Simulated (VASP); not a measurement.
Input of a VASP 6.6.1 run:

Contents of POSCAR:

```
CrH2ClF
1.0
    7.0622625800      0.0000000000      0.0000000000
    0.0000000000      4.3282911900      0.0000000000
   -1.6368137200      0.0000000000      4.9769455100
Cr H Cl F
2 4 2 2
Direct
    0.1916000000      0.8602000000      0.3506000000
    0.8084000000      0.3602000000      0.6494000000
    0.1500000000      0.6089000000      0.2920000000
    0.8500000000      0.1089000000      0.7080000000
    0.2650000000      0.8940000000      0.5720000000
    0.7350000000      0.3940000000      0.4280000000
    0.3661000000      0.9939000000      0.1699000000
    0.6339000000      0.4939000000      0.8301000000
    0.0140000000      0.0425000000      0.2628000000
    0.9860000000      0.5425000000      0.7372000000
```

File INCAR.step1:

```
SYSTEM = CrH2ClF
ALGO = Normal ; EDIFF = 1E-4
ENCUT = 520 ; GGA = PE
ISMEAR = -1 ; LASPH = .TRUE.
LCHARG = .FALSE. ; LREAL = .FALSE.
LWAVE = .TRUE. ; NBANDS = 39
NELM = 100 ; PREC = Accurate
SIGMA = 0.0104
```

Contents of INCAR.step2:

```
SYSTEM = CrH2ClF
ALGO = Normal ; EDIFF = 1E-7
ENCUT = 520 ; ISIF = 2
ISMEAR = -1 ; ISTART = 1
LASPH = .TRUE. ; LCHARG = .FALSE.
LMIXTAU = .TRUE. ; LREAL = .FALSE.
LWAVE = .FALSE. ; METAGGA = R2SCAN
NBANDS = 39 ; NELM = 100
PREC = Accurate ; SIGMA = 0.0104
```

File KPOINTS:

```
k-points
0
G
  4 6 5
  0 0 0
```

Potentials or basis: VASP PAW PBE potentials, release 64 (Cr_pv, H, Cl, F).

Launch:

```sh
$ cat potpaw_PBE.64/Cr_pv/POTCAR potpaw_PBE.64/H/POTCAR potpaw_PBE.64/Cl/POTCAR potpaw_PBE.64/F/POTCAR > POTCAR
$ cp INCAR.step1 INCAR
$ mpirun -np 1 vasp_std > vasp.out
$ cp INCAR.step2 INCAR
$ mpirun -np 1 vasp_std > vasp.out
```

Problem. Predict the pressure.

Solution. 54.5 GPa.

Problem. What does it give for the largest force?

Solution. 19.604 eV/Å.

Stress tensor (GPa, compression positive):
```
58.61  0.00  9.13
 0.00 53.54  0.00
 9.13  0.00 51.24
```

Caveat: atoms lie so close that the PAW spheres overlap strongly, which falsifies energies and pressures; the stress differs along the axes, from 51 to 59 GPa; the PAW data sets were made with another functional, which shifts forces and pressure a little; the run has no spin polarisation. Spin polarisation is off, so any magnetic state and its effect on volume and gap are missing.

The r2SCAN single point behind this (10 atoms in its input) took 21 min of wall time on one MPI rank of Intel Xeon Platinum 8488C (Sapphire Rapids). The host was shared with other jobs.
